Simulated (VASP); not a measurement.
A run of VASP 6.6.1 is set up as follows.

Contents of INCAR:

```
PREC = Accurate
ENCUT = 520
EDIFF = 1E-6
ISMEAR = 0
SIGMA = 0.05
LREAL = Auto
LASPH = True
NELM = 100
ALGO = Normal
ISIF = 2
LWAVE = False
LCHARG = False
GGA = PE
NBANDS = 52
```

The input KPOINTS:

```
regular mesh
0
Gamma
  2 2 2
```

POSCAR

```
TiSi16
1.0
    0.0000000000      5.4300000000      5.4300000000
    5.4300000000      0.0000000000      5.4300000000
    5.4300000000      5.4300000000      0.0000000000
Si Ti
16 1
Direct
    0.0006237977     -0.0017989422      0.0004287289
    0.1206900411      0.1198726323      0.1215009464
   -0.0035434214     -0.0041488994      0.5038541418
    0.1209026509      0.1200794833      0.6377695045
   -0.0035642177      0.5019971328     -0.0024905027
    0.1209192139      0.6356570806      0.1219418089
   -0.0035165281      0.5022177400      0.5042995303
    0.1291072212      0.6226451062      0.6243416955
    0.5032954698     -0.0042904146     -0.0025981831
    0.6377562821      0.1196489098      0.1215333689
    0.5035210842     -0.0042504516      0.5038420198
    0.6233192257      0.1287323456      0.6242007317
    0.5036326897      0.5018319003     -0.0024500126
    0.6233760293      0.6225331951      0.1302292257
    0.4996583611      0.4993751019      0.5008109078
    0.6234414863      0.6225826106      0.6243691472
    0.2502463142      0.2486455692      0.2505880410
```

Potentials or basis: VASP PAW PBE potentials, release 64 (Si, Ti_sv).

Command:

```sh
$ cat potpaw_PBE.64/Si/POTCAR potpaw_PBE.64/Ti_sv/POTCAR > POTCAR
$ mpirun -np 1 vasp_std > vasp.out
```

Problem. Predict the pressure.

Solution. 4.0 GPa.

Problem. Predict the largest force.

Solution. 0.012 eV/Å.

Forces on the atoms (eV/Å):
```
Si   0.003 -0.001  0.001
Si  -0.006 -0.004 -0.009
Si   0.001  0.000  0.002
Si   0.003  0.005 -0.007
Si  -0.001  0.002  0.004
Si   0.002 -0.003  0.004
Si  -0.003  0.000  0.003
Si   0.000  0.002  0.002
Si   0.004 -0.002  0.003
Si  -0.006  0.006  0.005
Si   0.001 -0.003  0.002
Si   0.003 -0.002  0.003
Si   0.001 -0.002 -0.001
Si   0.004  0.002 -0.003
Si  -0.003  0.001 -0.002
Si   0.000 -0.003 -0.003
Ti  -0.002  0.001 -0.003
```

Caveat: the k points lie up to 0.50 Å⁻¹ apart.

Time and hardware: the PBE single point behind this (17 atoms in its input) took 3.2 min of wall time on one MPI rank of Intel Xeon (Emerald Rapids). The host was shared with other jobs, which can slow a run.
